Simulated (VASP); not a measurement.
A run of VASP 6.6.1 is set up as follows.

The input INCAR:

```
SYSTEM = CsSm3
PREC = Accurate ; ENCUT = 500
EDIFF = 1E-7 ; ISMEAR = 0
SIGMA = 0.1 ; LREAL = .False.
LASPH = .True. ; NELM = 200
ALGO = Normal ; ISIF = 3
LWAVE = .False. ; LCHARG = .False.
GGA = PE ; IBRION = 2
NSW = 100 ; EDIFFG = -0.01
GGA_COMPAT = .False. ; NELMIN = 4
LMAXMIX = 6
```

File KPOINTS:

```
Automatic mesh
0
Gamma
  10 10 10
  0 0 0
```

Contents of POSCAR:

```
CsSm3
1.0
    0.0000000000      4.4143416400      4.4143416400
    4.4143416400      0.0000000000      4.4143416400
    4.4143416400      4.4143416400      0.0000000000
Cs Sm
1 3
Direct
    0.0000000000      0.0000000000      0.0000000000
    0.5000000000      0.5000000000      0.5000000000
    0.2500000000      0.2500000000      0.2500000000
    0.7500000000      0.7500000000      0.7500000000
```

Potentials or basis: VASP PAW PBE potentials, release 64 (Cs_sv, Sm_3), 4f in core.

The run is started by

```console
$ cat potpaw_PBE.64/Cs_sv/POTCAR potpaw_PBE.64/Sm_3/POTCAR > POTCAR
$ mpirun -np 1 vasp_std > vasp.out
```

**Question.** What does it give for the relaxed volume?

**Answer.** 39.56 Å³/atom.

**Question.** What does it give for the relaxed cell?

**Answer.** a = 6.071 Å, b = 6.071 Å, c = 6.071 Å, α = 60.00°, β = 60.00°, γ = 60.00°.

**Question.** What does it give for the space group after relaxing (to 0.1 Å)?

**Answer.** Fm-3m (No. 225).

**Question.** Estimate the band gap on the k mesh.

**Answer.** Zero (bands 21 and 22 overlap by 0.29 eV).

The path:
| step | energy change (eV) | largest force (eV/Å) | pressure (GPa) | volume (Å³) |
| --- | --- | --- | --- | --- |
| 1 | 0.0000 | 0.0000 | -1.62 | 172.04 |
| 2 | -0.0706 | 0.0000 | -0.45 | 161.42 |
| 3 | -0.0753 | 0.0000 | -0.02 | 158.23 |

Caveat: spin-orbit coupling is left out, which moves the levels of the heavy elements; the 4f electrons are frozen in the core, so they carry no moment and show no levels. Spin polarisation is off, so any magnetic state and its effect on volume and gap are missing.

Timing: the PBE cell relaxation behind this (4 atoms in its input) needed 4.4 min (wall time) on one MPI rank of Intel Xeon 6975P-C (Granite Rapids). The host was shared with other jobs.
